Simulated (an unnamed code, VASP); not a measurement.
## CoW3 in VASP and in the unnamed code

Contents of INCAR:

```
PREC = Accurate
ENCUT = 600
EDIFF = 1E-6
ISMEAR = 0
SIGMA = 0.1
LREAL = F
LASPH = T
NELM = 150
ALGO = Fast
ISIF = 3
LWAVE = F
LCHARG = F
ISPIN = 2
MAGMOM = 0.18 0.18 0 1.43
LORBIT = 11
LMAXMIX = 4
GGA = PE
IBRION = 2
NSW = 100
EDIFFG = -0.05
```

KPOINTS

```
Automatic mesh
0
Gamma
  6 6 6
```

The input POSCAR:

```
CoW3
1.0
    0.0000000000      3.0767554381      3.0767554381
    3.0767554381      0.0000000000      3.0767554381
    3.0767554381      3.0767554381      0.0000000000
W Co
3 1
Direct
    0.2500000000      0.2500000000      0.2500000000
    0.7500000000      0.7500000000      0.7500000000
    0.5000000000      0.5000000000      0.5000000000
    0.0000000000      0.0000000000      0.0000000000
```

Input for the unnamed code:

```yaml
crystal:
  lattice:
    - [0.0, 3.0767554381, 3.0767554381]
    - [3.0767554381, 0.0, 3.0767554381]
    - [3.0767554381, 3.0767554381, 0.0]
  atoms:
    - { symbol: W, position: [0.25, 0.25, 0.25], spin: 0.18 }
    - { symbol: W, position: [0.75, 0.75, 0.75], spin: 0.18 }
    - { symbol: W, position: [0.5, 0.5, 0.5] }
    - { symbol: Co, position: [0.0, 0.0, 0.0], spin: 1.43 }
basis:
  ecutwfc: 420
kpoints:
  mp_grid: { grid: [6, 6, 6] }
hamiltonian:
  xc: pbe
scf:
  occupations: { method: gaussian, width: 0.1 }
output:
  forces: true
  stress: true
  eigenvalues: true
  populations: true
magnetization:
  spin_polarized: true
relax:
  adjacent_minimum: "off"
  f_tol: 0.05
  max_steps: 80
  cell: { stress_tol: 0.5 }
```

Alike in both runs: task relaxation of cell and atoms; functional PBE; k mesh 6 × 6 × 6; occupations gaussian, width 0.1 eV; collinear spin.

|  | VASP | unnamed code |
| --- | --- | --- |
| version | VASP 6.6.1 | unnamed code |
| potentials or method | VASP PAW PBE potentials, release 64 (W_sv, Co) | scalar-relativistic, plane waves, PAW |
| plane-wave cutoff (eV) | 600 | 420 |
| valence electrons in the cell | 51 | 59 |

VASP gave:

```
gap on the k mesh at the Fermi level, each at its own relaxed structure (eV)  : none
net moment per atom (μB)                                                      : 0.45
size of the moment on the site where the two differ most (μB)                 : 1.32
relaxed volume (Å³/atom)                                                      : 15.04
relaxed length of the cell vector where the two differ most in proportion (Å) : 4.398
```

**Question.** Which values does the unnamed code return?

**Answer.** gap on the k mesh at the Fermi level, each at its own relaxed structure (eV): none; net moment per atom (μB): 0.45; size of the moment on the site where the two differ most (μB): 1.37; relaxed volume (Å³/atom): 15.00; relaxed length of the cell vector where the two differ most in proportion (Å): 4.395.

Site moments also hang on the region over which each program counts them. A gap of «none» marks a metal or a gap that the smearing closes. VASP's potentials hold 51 valence electrons a cell and the unnamed code's 59, so a difference there can come from the potentials and not from the codes.

Spin-orbit coupling is off throughout.

How long it took:

|  | VASP | unnamed code |
| --- | --- | --- |
| wall time | not given | 14 s |
| run on | 1 core | 1 thread |
| processor | Intel Xeon Platinum 8259CL (Skylake/Cascade Lake) | Intel Xeon 6975P-C (Granite Rapids) |
| launch command | `mpirun -np 1 vasp_std > vasp.out` | `dft run input.yaml --threads 1 --pin off --max-ram 2560MiB --backend cpu --events-out ev --progress --plain --runs-dir out` |

Each run was timed once on a shared host, so it is rough. The unnamed code's time covers its whole relaxation, of 5 steps. The unnamed code was a development build.
